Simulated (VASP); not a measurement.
Runs of VASP 6.6.1 on BaTiO3. The structure is that of space group Pm-3m (No. 221), or close to it. The cells are those of the table. 

```tsv
potentials or basis	cell	cutoff (eV)	gap on the mesh (eV)	pressure (GPa)
VASP PAW PBE potentials, release 64 (Ba_sv, Ti_sv, O_h)	a = 4.000, b = 4.000, c = 4.098 Å, 5 atoms	1000	1.70	-5.7
VASP PAW PBE potentials, release 64 (Ba_sv, Ti_sv, O)	a = 4.000, b = 4.000, c = 4.018 Å, angles 89.4°, 5 atoms	520	(b)	-2.8
VASP PAW PBE potentials, release 64 (Ba_sv, Ti_sv, O)	a = 4.001, b = 4.001, c = 4.019 Å, angles 88.3°, 5 atoms	520	(a)	-2.5
VASP PAW PBE potentials, release 64 (Ba_sv, Ti_sv, O_h)	a = 4.078, b = 4.078, c = 4.097 Å, 5 atoms	1000	1.64	-11.1
```

Alike in all rows: task electric field gradients; level PBEsol; no spin polarisation; k mesh 7 × 7 × 7; smearing fermi-dirac 0.03 eV.

**Question.** Fill in the values left out.

**Answer.** (a) 1.65; (b) 1.73.

Caveats: the PAW data sets were made with another functional, which shifts forces and pressure a little; spin-orbit coupling is left out, which moves the levels of the heavy elements; the cell stands under tension (at least some runs).

A k mesh can miss the band edges, and the runs leave out spin-orbit coupling on Ba.

Time and hardware: 4 timed runs behind this (inputs of 5 atoms) took 2.3 to 3 min of wall time each, on one MPI rank of various AMD EPYC and Intel Xeon processors. Launch command: `mpirun -np 1 vasp_std > vasp.out`. The hosts were shared with other jobs.
